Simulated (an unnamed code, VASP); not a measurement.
## LiF: VASP beside the unnamed code

```
Li F
1.0
     0.00000    2.17512    1.85288
     2.17512    0.00000    1.85288
     2.17512    2.17512    0.00000
Li F
1 1
Direct
  0.00000 0.00000 0.00000
  0.50000 0.50000 0.50000
```

Change from the starting cell: strain +0.080 along x and y, -0.080 along z, atoms carried along.

Alike in both runs: task single point; functional r2SCAN; k mesh 10 × 10 × 10; occupations gaussian, width 0.05 eV; no spin polarisation.

```csv
,VASP,unnamed code
version,VASP 6.6.1,unnamed code
potentials or method,"VASP PAW PBE potentials, release 64 (Li_sv, F)","scalar-relativistic, plane waves, PAW"
plane-wave cutoff (eV),520,500
valence electrons in the cell,10,10
```

```csv
,VASP,unnamed code,unnamed code less VASP
gap on the k mesh at the Fermi level (eV),9.39,9.23,-0.159
least direct gap on the mesh (eV),9.39,9.23,-0.159
```

VASP's potentials were made for PBE, not for r2SCAN.

Noted on VASP's run: the cutoff is under 1.25 times that of the potentials, so the pressure is a little rough.

How long it took:

- unnamed code: 4.2 s of wall time on 1 thread (processor not recorded), started by `dft run input.yaml --threads 1 --pin off --max-ram 1228MiB --backend cpu --events-out ev --progress --plain --runs-dir out`.

Each run was timed once on a shared host, so it is rough. A time includes anything else that the run computed. The unnamed code was a development build.
